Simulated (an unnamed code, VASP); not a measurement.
**One calculation of ZnHgO2, two programs**

```xyz
4
Lattice="3.3264 0.0000 0.0000 0.0000 3.3264 0.0000 0.0000 0.0000 5.1931" Properties=species:S:1:pos:R:3 pbc="T T T"
Zn    0.0000    0.0000    0.0000
O     0.0000    1.6632    1.0564
O     1.6632    0.0000    4.1366
Hg    1.6632    1.6632    2.5965
```

Alike in both runs: task single point; functional r2SCAN; k mesh 8 × 8 × 6; occupations fermi-dirac, width 0.02 eV; no spin polarisation.

|  | VASP | unnamed code |
| --- | --- | --- |
| version | VASP 6.6.1 | unnamed code |
| potentials or method | VASP PAW PBE potentials, release 64 (Zn, O, Hg_sv_GW) | plane waves, PAW |
| plane-wave cutoff (eV) | 660 | 500 |
| valence electrons in the cell | 44 | 44 |

The unnamed code gave:

| Property | Result |
| --- | --- |
| pressure (GPa) | 0.0 |
| rms of the force components (eV/Å) | 0.000 |

Q: What did VASP give for the same quantities?

A: Pressure (GPa): 0.1; rms of the force components (eV/Å): 0.025.

VASP's potentials were made for PBE, not for r2SCAN.

Neither program's run includes spin-orbit coupling.

Run times:

|  | VASP | unnamed code |
| --- | --- | --- |
| wall time | not given | 16 s |
| run on | 1 core | 2 threads |
| processor | Intel Xeon Platinum 8259CL (Skylake/Cascade Lake) | Arm Neoverse V1 |
| launch command | `mpirun -np 1 vasp_std > vasp.out` | `dft run input.yaml --threads 2 --pin off --max-ram 2764MiB --backend cpu --events-out ev --progress --plain --runs-dir out` |

Each time is that of a single run on a host shared with other jobs, which can slow it. A run may also have computed things that aren't shown. The unnamed code was a development build.
